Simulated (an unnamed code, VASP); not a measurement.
Zn2N: VASP beside the unnamed code

The input INCAR:

```
PREC = Accurate ; ENCUT = 600
EDIFF = 1E-6 ; ISMEAR = 0
SIGMA = 0.1 ; LREAL = False
LASPH = True ; NELM = 120
ALGO = Normal ; ISIF = 2
LWAVE = False ; LCHARG = True
GGA = PE ; LELF = True
LVHAR = True ; NBANDS = 22
GGA_COMPAT = False
```

The input KPOINTS:

```
Automatic mesh
0
Gamma
  6 6 6
```

The input POSCAR:

```
Zn2N
1.0
    0.0000000000      2.5791918500      2.5791918500
    2.5791918500      0.0000000000      2.5791918500
    2.5791918500      2.5791918500      0.0000000000
Zn N
2 1
Direct
    0.2500000000      0.2500000000      0.2500000000
    0.7500000000      0.7500000000      0.7500000000
    0.0000000000      0.0000000000      0.0000000000
```

Input for the unnamed code:

```yaml
crystal:
  lattice:
    - [0.0, 2.57919185, 2.57919185]
    - [2.57919185, 0.0, 2.57919185]
    - [2.57919185, 2.57919185, 0.0]
  atoms:
    - { symbol: Zn, position: [0.25, 0.25, 0.25] }
    - { symbol: Zn, position: [0.75, 0.75, 0.75] }
    - { symbol: "N", position: [0.0, 0.0, 0.0] }
basis:
  ecutwfc: 420
kpoints:
  mp_grid: { grid: [6, 6, 6] }
hamiltonian:
  xc: pbe
scf:
  occupations: { method: gaussian, width: 0.1 }
  lower_state_search: "off"
output:
  forces: true
  stress: true
  eigenvalues: true
```

Change from the starting cell: species swapped into the GdH2 type (Fm-3m, No. 225).

Alike in both runs: task single point; functional PBE; k mesh 6 × 6 × 6; occupations gaussian, width 0.1 eV; no spin polarisation.

|  | VASP | unnamed code |
| --- | --- | --- |
| version | VASP 6.6.1 | unnamed code |
| potentials or method | VASP PAW PBE potentials, release 64 (Zn, N), cutoff 600 eV | scalar-relativistic, plane waves, PAW |
| valence electrons in the cell | 29 | 29 |

The unnamed code gave:

```
gap on the k mesh at the Fermi level (eV) : none
pressure (GPa)                            : 14.5
```

Q: Estimate VASP's values.

A: gap on the k mesh at the Fermi level (eV): none; pressure (GPa): 15.2.

A gap of «none» marks a metal or a gap that the smearing closes.

Run times:

|  | VASP | unnamed code |
| --- | --- | --- |
| wall time | not given | 0.97 s |
| run on | 1 core | 1 thread |
| processor | Intel Xeon Platinum 8259CL (Skylake/Cascade Lake) | Arm Neoverse V1 |
| launch command | `mpirun -np 1 vasp_std > vasp.out` | `dft run input.yaml --threads 1 --pin off --max-ram 2048MiB --backend cpu --events-out ev --progress --plain --runs-dir out` |

Each time is that of a single run on a shared host, so it is rough. A run may also have computed things that aren't shown. The unnamed code was a development build. These times show the scale of the cost.
